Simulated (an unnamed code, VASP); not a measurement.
# Cu2O in VASP and in the unnamed code

```
CELL_PARAMETERS angstrom
4.28854 0.00000 0.00000
0.00000 4.28854 0.00000
0.00000 0.00000 4.17118
ATOMIC_POSITIONS crystal
Cu 0.25000 0.25000 0.75000
Cu 0.75000 0.25000 0.25000
Cu 0.25000 0.75000 0.25000
Cu 0.75000 0.75000 0.75000
O 0.50000 0.50000 0.50000
O 0.00000 0.00000 0.00000
```

Change from the starting cell: epitaxial_xy strain +1.0%.

Alike in both runs: task single point; functional r2SCAN; k mesh 6 × 6 × 6; no spin polarisation.

|  | VASP | unnamed code |
| --- | --- | --- |
| version | VASP 6.6.1 | unnamed code |
| potentials or method | VASP PAW PBE potentials, release 64 (Cu, O) | plane waves, PAW |
| plane-wave cutoff (eV) | 660 | 500 |
| occupations | gaussian, width 0.01 eV | fixed |
| valence electrons in the cell | 56 | 88 |

VASP gave:

| Property | Result |
| --- | --- |
| gap on the k mesh at the Fermi level (eV) | 0.74 |
| pressure (GPa) | 0.5 |
| traceless stress, the component that is largest in VASP (GPa) | 0.38 |

Problem. Estimate the unnamed code's values.

Solution. gap on the k mesh at the Fermi level (eV): 0.74; pressure (GPa): -0.3; traceless stress, the component that is largest in VASP (GPa): 0.33.

VASP's potentials were made for PBE, not for r2SCAN. VASP's potentials hold 56 valence electrons a cell and the unnamed code's 88, so a difference there can come from the potentials and not from the codes.

Cost of the runs:

|  | VASP | unnamed code |
| --- | --- | --- |
| wall time | not given | 8.2 s |
| run on | 1 core | 2 threads |
| processor | Intel Xeon 8259CL | AMD EPYC 7R13 (Zen 3) |
| launch command | `mpirun -np 1 vasp_std > vasp.out` | `dft run input.yaml --threads 2 --pin off --max-ram 20275MiB --backend cpu --events-out ev --progress --plain --runs-dir out` |

Each time is that of a single run on a host shared with other jobs, which can slow it. A run may also have computed things that aren't shown. The unnamed code was a development build. These times show the scale of the cost.
